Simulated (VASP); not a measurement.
A run of VASP 6.6.1:

POSCAR

```
CaO
1.0
   -0.0122450000      2.4490000000      2.4490000000
    2.4490000000     -0.0122450000      2.4490000000
    2.4367550000      2.4367550000      0.0000000000
Ca O
1 1
Direct
    0.0000000000      0.0000000000      0.0000000000
    0.5000000000      0.5000000000      0.5000000000
```

INCAR.step1

```
SYSTEM = CaO
PREC     = Accurate       ! precision mode
ENCUT    = 520            ! plane-wave cutoff, eV
ISMEAR   = 0              ! smearing method
SIGMA    = 0.05           ! smearing width, eV
LREAL    = .FALSE.        ! projectors in reciprocal space
LASPH    = .TRUE.         ! aspherical terms in the spheres
NELM     = 60             ! most SCF steps
NBANDS   = 15             ! bands
GGA      = PE             ! functional
ALGO     = Normal         ! electronic algorithm
EDIFF    = 1E-4           ! SCF threshold, eV
LWAVE    = .TRUE.         ! write WAVECAR
LCHARG   = .FALSE.        ! write CHGCAR
```

Contents of INCAR.step2:

```
SYSTEM = CaO
PREC     = Accurate       ! precision mode
ENCUT    = 520            ! plane-wave cutoff, eV
EDIFF    = 1E-6           ! SCF threshold, eV
ISMEAR   = 0              ! smearing method
SIGMA    = 0.05           ! smearing width, eV
LREAL    = .FALSE.        ! projectors in reciprocal space
LASPH    = .TRUE.         ! aspherical terms in the spheres
NELM     = 60             ! most SCF steps
ALGO     = Normal         ! electronic algorithm
ISIF     = 2              ! what is computed and relaxed
LWAVE    = .FALSE.        ! write WAVECAR
LCHARG   = .FALSE.        ! write CHGCAR
METAGGA  = R2SCAN         ! meta-GGA
LMIXTAU  = .TRUE.       
NBANDS   = 15             ! bands
ISTART   = 1
```

The input KPOINTS:

```
regular mesh
0
G
  8 8 8
  0 0 0
```

Potentials or basis: VASP PAW PBE potentials, release 64 (Ca_sv, O).

Launch:

```console
$ cat potpaw_PBE.64/Ca_sv/POTCAR potpaw_PBE.64/O/POTCAR > POTCAR
$ cp INCAR.step1 INCAR
$ mpirun -np 1 vasp_std > vasp.out
$ cp INCAR.step2 INCAR
$ mpirun -np 1 vasp_std > vasp.out
```

Hardware: 1 thread of Intel Xeon 8481C, with other jobs on the host.

Q: How long does it take, and how much memory?

A: It took 68 s on 1 thread of Intel Xeon 8481C (shared host), peak memory 0.2 GiB. Counts: k points 95.
